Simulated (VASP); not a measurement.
Wanted: the native input for a VASP 6.6.1 run.

| Quantity | Value |
| --- | --- |
| Task | single point |
| Functional | PBE |
| Dispersion | D4 |
| Potentials or basis | VASP PAW PBE potentials, release 64 (S) |
| Cutoff | 400 eV |
| k mesh | 1 × 1 × 1 |
| Occupations | gaussian, width 0.005 eV |
| Spin | collinear spin |
| Starting moments | [2.1] μB |
| Dipole correction | no |
| Further INCAR settings | ALGO = Normal; EDIFF = 1e-06; NBANDS = 13; NELMDL = -8 |

The structure of S lies in POSCAR:

```
S
1.0
   10.5000000000      0.0000000000      0.0000000000
    0.0000000000     11.0000000000      0.0000000000
    0.0000000000      0.0000000000     11.5000000000
S
1
Direct
    0.5000000000      0.5045454500      0.5000000000
```

One way to write it, as run:

INCAR

```
SYSTEM = S
PREC = Accurate
ENCUT = 400
EDIFF = 1E-6
ISMEAR = 0
SIGMA = 0.005
LREAL = .FALSE.
LASPH = .TRUE.
NELM = 200
ALGO = Normal
ISIF = 2
LWAVE = .FALSE.
LCHARG = .FALSE.
ISPIN = 2
MAGMOM = 2.1
LORBIT = 11
GGA = PE
IVDW = 13
NBANDS = 13
GGA_COMPAT = .FALSE.
NELMDL = -8
```

KPOINTS

```
Automatic mesh
0
G
  1 1 1
  0 0 0
```

Potentials or basis: VASP PAW PBE potentials, release 64 (S).

Run with:

```bash
$ cat potpaw_PBE.64/S/POTCAR > POTCAR
$ mpirun -np 1 vasp_gam > vasp.out
```

Results of the run:

```json
{
 "Gap between the frontier levels": "zero (filled and empty bands touch)",
 "Net moment": "2.00 μB per cell",
 "Site moments": "S +1.12 μB",
 "Valence electrons inside the program's atomic spheres": "S 3.49",
 "Dispersion energy per atom": "0.000 eV"
}
```

It took 79 s on 1 thread of Intel(R) Xeon(R) 6975P-C (Granite Rapids), with other jobs on the host, peak memory 1 GiB.
